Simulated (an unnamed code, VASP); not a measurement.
**Two plane-wave programs on TiAl**

```
Ti Al
1.0
     2.69820    0.00000    0.00000
    -1.34910    2.33671    0.00000
     0.00000    0.00000    5.28269
Ti Al
1 1
Cartesian
  0.0000 0.0000 0.0000
  0.0000 1.5578 2.6413
```

Alike in both runs: task single point; functional r2SCAN; k mesh 24 × 24 × 12; occupations gaussian, width 0.15 eV; no spin polarisation.

|  | VASP | unnamed code |
| --- | --- | --- |
| version | VASP 6.6.1 | unnamed code |
| potentials or method | VASP PAW PBE potentials, release 64 (Ti_sv, Al) | scalar-relativistic, plane waves, PAW |
| plane-wave cutoff (eV) | 520 | 500 |
| valence electrons in the cell | 15 | 15 |

The unnamed code gave:

```
gap on the k mesh at the Fermi level (eV)                     : none
pressure (GPa)                                                : 0.8
traceless stress, the component that is largest in VASP (GPa) : -23.47
```

Problem. Estimate VASP's values.

Solution. gap on the k mesh at the Fermi level (eV): none; pressure (GPa): 0.9; traceless stress, the component that is largest in VASP (GPa): -23.52.

VASP's potentials were made for PBE, not for r2SCAN. A gap of «none» marks a metal or a gap that the smearing closes.

Run times:

|  | VASP | unnamed code |
| --- | --- | --- |
| wall time | not given | 13 s |
| run on | 1 core | 1 thread |
| processor | Intel Xeon 8259CL | Intel Xeon 6975P-C (Granite Rapids) |
| launch command | `mpirun -np 1 vasp_std > vasp.out` | `dft run input.yaml --threads 1 --pin off --max-ram 2560MiB --backend cpu --events-out ev --progress --plain --runs-dir out` |

Each run was timed once on a shared host, so it is rough. A time includes anything else that the run computed. The unnamed code was a development build. These times show the scale of the cost.
